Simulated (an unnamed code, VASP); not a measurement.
One calculation of Na2BrCl, two programs

```
Na Br Cl
1.0
     2.01611    1.16400    6.32388
    -2.01611    1.16400    6.32388
     0.00000   -2.32800    6.32388
Na Br Cl
2 1 1
Cartesian
  0.0000 0.0000 4.8284
  0.0000 0.0000 14.1432
  0.0000 0.0000 9.4858
  0.0000 0.0000 0.0000
```

Alike in both runs: task single point; functional LDA; k mesh 9 × 9 × 9; occupations gaussian, width 0.05 eV; no spin polarisation.

|  | VASP | unnamed code |
| --- | --- | --- |
| version | VASP 6.6.1 | unnamed code |
| potentials or method | VASP PAW LDA potentials, release 64 (Na_pv, Br, Cl) | scalar-relativistic, plane waves, PAW |
| plane-wave cutoff (eV) | 520 | 420 |
| valence electrons in the cell | 28 | 32 |

VASP gave:

* gap on the k mesh at the Fermi level (eV): 4.27
* least direct gap on the mesh (eV): 4.27
* pressure (GPa): 0.0
* traceless stress, the component that is largest in VASP (GPa): 0.58
* rms of the force components (eV/Å): 0.003

Question: What did the unnamed code give for the same quantities?

Answer: gap on the k mesh at the Fermi level (eV): 4.26; least direct gap on the mesh (eV): 4.26; pressure (GPa): 0.0; traceless stress, the component that is largest in VASP (GPa): 0.58; rms of the force components (eV/Å): 0.003.

LDA's correlation is that of Perdew and Zunger in VASP and of Perdew and Wang (1992) in the unnamed code. Atom by atom the forces differ by 0.000 eV/Å (rms over components). VASP's potentials hold 28 valence electrons a cell and the unnamed code's 32, so a difference there can come from the potentials and not from the codes.
